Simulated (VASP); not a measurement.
# ThH (Fm-3m) in VASP: a series of runs

Runs on ThH. Level: PBEsol. Tasks: single point.

Everything below comes from runs of VASP 6.6.1. Logs are shortened: lines on timing, memory, paths and dates and some standing lists are left out, and cuts for length are marked.

## (1) The cell of the first run

Symmetry: Fm-3m, No. 225, cubic system. The conventional cell has a = 5.190 Å, b = 5.190 Å, c = 5.190 Å, α = 90.00°, β = 90.00°, γ = 90.00°. Within 3.4 Å of Th (site symmetry m-3m) lie 6 H at 2.59 Å. Within 3.4 Å of H (site symmetry m-3m) lie 6 Th at 2.59 Å.

## (2) Single point, PBEsol (17.47 Å³/atom)

INCAR

```
SYSTEM = ThH
ALGO = Normal ; EDIFF = 1E-6
ENCUT = 500 ; GGA = PS
GGA_COMPAT = .False. ; ISIF = 2
ISMEAR = 0 ; LASPH = .True.
LCHARG = .False. ; LMAXMIX = 6
LREAL = .False. ; LWAVE = .False.
NBANDS = 14 ; NELM = 200
PREC = Accurate ; SIGMA = 0.05
```

KPOINTS

```
k-points
0
Gamma
  6 6 6
  0 0 0
```

POSCAR

```
ThH
1.0
    0.0000000000      2.5948296929      2.5948296929
    2.5948296929      0.0000000000      2.5948296929
    2.5948296929      2.5948296929      0.0000000000
Th H
1 1
Direct
    0.5000000000      0.5000000000      0.5000000000
    0.0000000000      0.0000000000      0.0000000000
```

Potentials or basis: VASP PAW PBE potentials, release 64 (Th, H).

Started as:

```
> cat potpaw_PBE.64/Th/POTCAR potpaw_PBE.64/H/POTCAR > POTCAR
> mpirun -np 1 vasp_std > vasp.out
```

OUTCAR:

```text
SYSTEM = ThH
   EDIFF = 1E-6
   ENCUT = 500
   GGA = PS
   ISIF = 2
   ISMEAR = 0
   LASPH = .True.
   LREAL = .False.
   NELM = 200
   PREC = Accurate

 ion  position               nearest neighbor table
   1  0.500  0.500  0.500-
   2  0.000  0.000  0.000-

  LATTYP: Found a face centered cubic cell.
 ALAT       =     5.1896593858

  Lattice vectors:

 A1 = (   0.0000000000,   2.5948296929,   2.5948296929)
 A2 = (   2.5948296929,   0.0000000000,   2.5948296929)
 A3 = (   2.5948296929,   2.5948296929,   0.0000000000)

Analysis of symmetry for initial positions (statically):
=====================================================================
 Subroutine PRICEL returns:
 Original cell was already a primitive cell.

 Routine SETGRP: Setting up the symmetry group for a
 face centered cubic supercell.

 Subroutine GETGRP returns: Found 48 space group operations
 (whereof 48 operations were pure point group operations)
 out of a pool of 48 trial point group operations.

The static configuration has the point symmetry O_h .

Analysis of symmetry for dynamics (positions and initial velocities):
=====================================================================
 Subroutine PRICEL returns:
 Original cell was already a primitive cell.

 Routine SETGRP: Setting up the symmetry group for a
 face centered cubic supercell.

 Subroutine GETGRP returns: Found 48 space group operations
 (whereof 48 operations were pure point group operations)
 out of a pool of 48 trial point group operations.

The dynamic configuration has the point symmetry O_h .

 Subroutine INISYM returns: Found 48 space group operations
 (whereof 48 operations are pure point group operations),
 and found     1 'primitive' translations

----------------------------------------------------------------------------------------

                                     Primitive cell

  volume of cell :      34.9427

  direct lattice vectors                    reciprocal lattice vectors
     0.000000000  2.594829693  2.594829693    -0.192690873  0.192690873  0.192690873
     2.594829693  0.000000000  2.594829693     0.192690873 -0.192690873  0.192690873
     2.594829693  2.594829693  0.000000000     0.192690873  0.192690873 -0.192690873

  length of vectors
     3.669643344  3.669643344  3.669643344     0.333750383  0.333750383  0.333750383

  position of ions in fractional coordinates (direct lattice)
     0.500000000  0.500000000  0.500000000
     0.000000000  0.000000000  0.000000000

  ion indices of the primitive-cell ions
   primitive index   ion index
                 1           1
                 2           2

----------------------------------------------------------------------------------------

 KPOINTS: k-points

Automatic generation of k-mesh.
 Grid dimensions read from file:
 generate k-points for:    6    6    6

 Generating k-lattice:

  Cartesian coordinates                     Fractional coordinates (reciprocal lattice)
    -0.032115146  0.032115146  0.032115146     0.166666667  0.000000000  0.000000000
     0.032115146 -0.032115146  0.032115146     0.000000000  0.166666667  0.000000000
     0.032115146  0.032115146 -0.032115146     0.000000000  0.000000000  0.166666667

  Length of vectors
     0.055625064  0.055625064  0.055625064

  Shift w.r.t. Gamma in fractional coordinates (k-lattice)
     0.000000000  0.000000000  0.000000000

 Subroutine IBZKPT returns following result:
 ===========================================

 Found     16 irreducible k-points:

 Following reciprocal coordinates:
            Coordinates               Weight
  0.000000  0.000000  0.000000      1.000000
  0.166667  0.000000  0.000000      8.000000
  0.333333  0.000000  0.000000      8.000000
  0.500000  0.000000  0.000000      4.000000
  0.166667  0.166667  0.000000      6.000000
  0.333333  0.166667  0.000000     24.000000
[... 8 lines left out ...]
 -0.333333  0.333333  0.166667     24.000000
 -0.333333  0.500000  0.166667     12.000000
   k-points           NKPTS =     16   k-points in BZ     NKDIM =     16   number of bands    NBANDS=     14
   number of dos      NEDOS =    301   number of ions     NIONS =      2
   total plane-waves  NPLWV =  21952
   dimension x,y,z NGX =    28 NGY =   28 NGZ =   28
   dimension x,y,z NGXF=    56 NGYF=   56 NGZF=   56
   ions per type =               1   1
   NGX,Y,Z   is equivalent  to a cutoff of  12.68, 12.68, 12.68 a.u.
   NGXF,Y,Z  is equivalent  to a cutoff of  25.37, 25.37, 25.37 a.u.
 SYSTEM =  ThH
   PREC   = accura    normal or accurate (medium, high low for compatibility)
   ISTART =      0    job   : 0-new  1-cont  2-samecut
   ICHARG =      2    charge: 1-file 2-atom 10-const
   ISPIN  =      1    spin polarized calculation?
   LNONCOLLINEAR =      F non collinear calculations
   LSORBIT =      F    spin-orbit coupling
   LASPH  =      T    aspherical Exc in radial PAW
   ENCUT  =  500.0 eV  36.75 Ry    6.06 a.u.   6.69  6.69  6.69*2*pi/ulx,y,z
   NELM   =    200;   NELMIN=  2; NELMDL= -5     # of ELM steps
   EDIFF  = 0.1E-05   stopping-criterion for ELM
   LREAL  =      F    real-space projection
   EDIFFG = 0.1E-04   stopping-criterion for IOM
   NSW    =      0    number of steps for IOM
   IBRION =     -1    ionic relax: 0-MD 1-quasi-New 2-CG
   NFREE  =      0    steps in history (QN), initial steepest desc. (CG)
   ISIF   =      2    stress and relaxation
   ISYM   =      2    0-nonsym 1-usesym 2-fastsym
   POTIM  = 0.5000    time-step for ionic-motion
   TEBEG  =    0.0;   TEEND  =   0.0 temperature during run
   PSTRESS=    0.0 pullay stress
   NELECT =      13.0000    total number of electrons
   NUPDOWN=      -1.0000    fix difference up-down
   EMIN   =  10.00;   EMAX   =-10.00  energy-range for DOS
[... 5 lines left out ...]
     AMIX     =   0.40;   BMIX     =  1.00
     AMIX_MAG =   1.60;   BMIX_MAG =  1.00
  volume/ion in A,a.u.               =      17.47       117.90
  Fermi-wavevector in a.u.,A,eV,Ry     =   1.177435  2.225030 18.862493  1.386354
  Thomas-Fermi vector in A             =   2.313782
   LORBIT       =      0    0 simple, 1 ext, 2 COOP (PROOUT), +10 PAW based schemes
   GGA     = PS    functional components
   LHFCALC =     F    Hartree Fock is set to
   AEXX    =    0.0000 exact exchange contribution
   IVDW    =     0    specifies the selected vdW correction
   LEPSILON=     F    determine dielectric tensor
   LRPA    =     F    only Hartree local field effects (RPA)
 non-spin polarized calculation
 Gauss-broadening in eV      SIGMA  =   0.05
  energy-cutoff  :      500.00
  volume of cell :       34.94
 maximum number of plane-waves:       911
   NGX = 13   NGY = 13   NGZ = 13

 number of electron      12.9999999 magnetization

 Free energy of the ion-electron system (eV)
  ---------------------------------------------------
  ext. energy  EPLUGINS =         0.00000000
  ---------------------------------------------------
  free energy    TOTEN  =       -12.02411637 eV

  energy without entropy =      -12.02129901  energy(sigma->0) =      -12.02270769

 E-fermi :   7.6406     XC(G=0): -11.0257

 val. band max:        7.6003562987   @ k =  -0.3333   0.3333   0.1667
 cond. band min:       7.8020913441   @ k =   0.5000   0.0000   0.0000
 fundamental gap:      0.2017350454
 Fermi energy:         7.6405907402

 k-point     1 :       0.0000    0.0000    0.0000
  band No.  band energies     occupation
      1     -32.2413      2.00000
      2      -9.2390      2.00000
      3      -9.2390      2.00000
      4      -9.2390      2.00000
      5       0.0915      2.00000
      6       8.1280      0.00000
      7       8.4230      0.00000
      8       8.4230      0.00000
      9       8.4230      0.00000
     10       8.9579      0.00000
     11       8.9579      0.00000
     12       8.9579      0.00000
     13      10.7770      0.00000
     14      10.7949      0.00000

 k-point     2 :       0.1667    0.0000    0.0000
  band No.  band energies     occupation
      1     -32.1996      2.00000
      2      -9.8483      2.00000
      3      -9.3020      2.00000
      4      -9.3020      2.00000
      5       1.0101      2.00000
      6       6.9852      2.00000
      7       8.2003      0.00000
      8       8.4160      0.00000
      9       8.4160      0.00000
     10       8.9461      0.00000
     11       8.9461      0.00000
     12       9.7112      0.00000
     13      10.5758      0.00000
     14      10.5758      0.00000

 k-point     3 :       0.3333    0.0000    0.0000
  band No.  band energies     occupation
      1     -32.1147      2.00000
      2     -10.8543      2.00000
      3      -9.4248      2.00000
      4      -9.4248      2.00000
      5       2.6698      2.00000
      6       5.5329      2.00000
      7       8.0248      0.00000
      8       8.0248      0.00000
      9       8.2599      0.00000
     10       9.1665      0.00000
     11       9.1665      0.00000
     12      10.4494      0.00000
     13      10.4494      0.00000
     14      10.4802      0.00000
[... 188 lines left out ...]
 k-point    15 :      -0.3333    0.3333    0.1667
  band No.  band energies     occupation
      1     -32.0299      2.00000
      2     -10.8220      2.00000
      3     -10.2932      2.00000
      4      -9.8067      2.00000
      5       2.3207      2.00000
      6       6.2788      2.00000
      7       7.6004      1.74488
      8       8.3792      0.00000
      9       9.1615      0.00000
     10       9.4204      0.00000
     11      10.0250      0.00000
     12      10.3553      0.00000
     13      10.4047      0.00000
     14      10.4520      0.00000

 k-point    16 :      -0.3333    0.5000    0.1667
  band No.  band energies     occupation
      1     -32.0160      2.00000
      2     -10.7951      2.00000
      3     -10.2512      2.00000
      4     -10.0246      2.00000
      5       1.6378      2.00000
      6       6.1647      2.00000
      7       8.1555      0.00000
      8       8.4893      0.00000
      9       9.4733      0.00000
     10       9.5177      0.00000
     11      10.2150      0.00000
     12      10.2924      0.00000
     13      10.3936      0.00000
     14      10.8757      0.00000

------------------------ aborting loop because EDIFF is reached ----------------------------------------

  FORCE on cell =-STRESS in cart. coord.  units (eV):
  Direction    XX          YY          ZZ          XY          YZ          ZX
  --------------------------------------------------------------------------------------
  -------------------------------------------------------------------------------------
  Total       -0.6862873     -0.6862873     -0.6862873      0.0000000      0.0000000      0.0000000
  in kB      -31.4673353    -31.4673353    -31.4673353      0.0000000      0.0000000      0.0000000
  external PRESSURE =     -31.4673353 kB  Pullay stress =       0.0000000 kB

 VOLUME and BASIS-vectors are now :
 -----------------------------------------------------------------------------
  energy-cutoff  :      500.00
  volume of cell :       34.94
      direct lattice vectors                 reciprocal lattice vectors
     0.000000000  2.594829693  2.594829693    -0.192690873  0.192690873  0.192690873
     2.594829693  0.000000000  2.594829693     0.192690873 -0.192690873  0.192690873
     2.594829693  2.594829693  0.000000000     0.192690873  0.192690873 -0.192690873

 POSITION                                       TOTAL-FORCE (eV/Angst)
 -----------------------------------------------------------------------------------
      2.59483      2.59483      2.59483         0.000000     -0.000000     -0.000000
      0.00000      0.00000      0.00000        -0.000000      0.000000      0.000000
 -----------------------------------------------------------------------------------
    total drift:                                0.000000      0.000000      0.000000

  FREE ENERGIE OF THE ION-ELECTRON SYSTEM (eV)
  ---------------------------------------------------
  free  energy   TOTEN  =       -12.0241163739 eV

  energy  without entropy=      -12.0212990068  energy(sigma->0) =      -12.02270769
```

It took 8.3 s on 1 thread of AMD EPYC 7R13 (Zen 3), shared host; peak memory 0.14 GiB.

What came out:

```yaml
Free_energy: -12.0241 eV
Pressure: -3.1 GPa
Band_gap_on_the_k_mesh: zero (an odd number of electrons rules out a gap without spin polarisation)
```

Levels at points of the mesh, in eV from the Fermi level:
```tsv
k point	band 2	band 3	band 4	band 5	band 6	band 7	band 8	band 9	band 10	band 11
(0.00, 0.00, 0.00)	-16.88	-16.88	-16.88	-7.55	0.49	0.78	0.78	0.78	1.32	1.32
(0.50, 0.00, 0.00)	-18.93	-17.13	-17.13	-3.75	-3.38	0.16	0.16	1.24	1.62	1.62
(0.50, 0.50, 0.00)	-18.68	-17.59	-17.59	-6.79	-2.54	1.70	1.70	1.82	1.84	2.54
```

Caveat: the cell stands under tension; the PAW data sets were made with another functional, which shifts forces and pressure a little; spin-orbit coupling is left out, which moves the levels of the heavy elements; an odd number of electrons without spin polarisation forces a metal; a magnetic or distorted state may lie lower.

## (3) Single point, PBEsol (16.81 Å³/atom)

This run uses another cell than the first one, of 16.81 Å³/atom.

INCAR

```
PREC = Accurate
ENCUT = 500
EDIFF = 1E-6
ISMEAR = 0
SIGMA = 0.05
LREAL = False
LASPH = True
NELM = 200
ALGO = Normal
ISIF = 2
LWAVE = False
LCHARG = True
GGA = PS
LELF = True
LVHAR = True
NBANDS = 14
GGA_COMPAT = False
LMAXMIX = 6
```

KPOINTS

```
Automatic mesh
0
Gamma
  6 6 6
```

POSCAR

```
ThH
1.0
    0.0000000000      2.5614575235      2.5614575235
    2.5614575235      0.0000000000      2.5614575235
    2.5614575235      2.5614575235      0.0000000000
Th H
1 1
Direct
    0.5000000000      0.5000000000      0.5000000000
    0.0000000000      0.0000000000      0.0000000000
```

Potentials or basis: VASP PAW PBE potentials, release 64 (Th, H).

Started as:

```
> cat potpaw_PBE.64/Th/POTCAR potpaw_PBE.64/H/POTCAR > POTCAR
> mpirun -np 1 vasp_std > vasp.out
```

Run time: 9.3 s. Hardware: 1 thread of AMD EPYC 7R13 (Zen 3), shared host; peak memory 0.14 GiB.

Results (log left out):

- Free energy: -12.0366 eV
- Pressure: 0.1 GPa
- Band gap on the k mesh: zero (an odd number of electrons rules out a gap without spin polarisation)

Levels at points of the mesh, in eV from the Fermi level:
| k point | band 4 | band 5 | band 6 | band 7 | band 8 | band 9 |
| --- | --- | --- | --- | --- | --- | --- |
| (0.00, 0.00, 0.00) | -16.76 | -7.71 | 0.41 | 0.75 | 0.75 | 0.75 |
| (0.50, 0.00, 0.00) | -17.04 | -3.81 | -3.50 | 0.10 | 0.10 | 1.28 |
| (0.50, 0.50, 0.00) | -17.56 | -7.05 | -2.71 | 1.74 | 1.74 | 1.85 |

Caveat: the PAW data sets were made with another functional, which shifts forces and pressure a little; spin-orbit coupling is left out, which moves the levels of the heavy elements; an odd number of electrons without spin polarisation forces a metal; a magnetic or distorted state may lie lower.

(Continued in part 2 of 2.)

The gap in the log of VASP goes by the Fermi energy; the results here count the filled bands.